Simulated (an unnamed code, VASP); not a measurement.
# ZrS2 in VASP and in the unnamed code

```
S Zr
1.0
     0.00000    6.27688    0.00000
    -5.43594   -3.13844    0.00000
     0.00000    0.00000   20.90000
S Zr
6 3
Cartesian
  -3.6240 2.0923 7.4757
  -5.4348 -1.0337 7.4758
  -1.8225 5.2378 7.4760
  -1.8065 1.0533 10.3478
  -3.6311 4.1833 10.3481
  -5.4437 1.0599 10.3478
  -3.6271 0.0066 8.9242
  -0.0031 0.0065 8.8935
  -1.8151 3.1448 8.8980
```

Alike in both runs: task single point; functional LDA; k mesh 6 × 6 × 1; occupations gaussian, width 0.04 eV; no spin polarisation.

```csv
,VASP,unnamed code
version,VASP 6.6.1,unnamed code
potentials or method,"VASP PAW LDA potentials, release 64 (S, Zr_sv)","scalar-relativistic, plane waves, PAW"
plane-wave cutoff (eV),400,420
valence electrons in the cell,72,72
```

The unnamed code gave:

* gap on the k mesh at the Fermi level (eV): 1.01
* least direct gap on the mesh (eV): 1.53
* rms of the force components (eV/Å): 0.049

Question: What did VASP give for the same quantities?

Answer: gap on the k mesh at the Fermi level (eV): 1.01; least direct gap on the mesh (eV): 1.53; rms of the force components (eV/Å): 0.047.

The unnamed code warns that its potentials were made for another functional, while VASP's fit it. LDA's correlation is that of Perdew and Zunger in VASP and of Perdew and Wang (1992) in the unnamed code. The unnamed code's warnings: xc potential rough in thin density.

Time and hardware:

|  | VASP | unnamed code |
| --- | --- | --- |
| wall time | not given | 19 s |
| run on | 1 core | 4 threads |
| processor | Intel Xeon Platinum 8259CL (Skylake/Cascade Lake) | Intel Xeon Platinum 8375C (Ice Lake) |
| launch command | `mpirun -np 1 vasp_std > vasp.out` | `dft run input.yaml --threads 4 --pin off --max-ram 10240MiB --backend cpu --events-out ev --progress --plain --runs-dir out` |

Each time is that of a single run on a host shared with other jobs, which can slow it. A time includes anything else that the run computed. The unnamed code was a development build. These times show the scale of the cost.
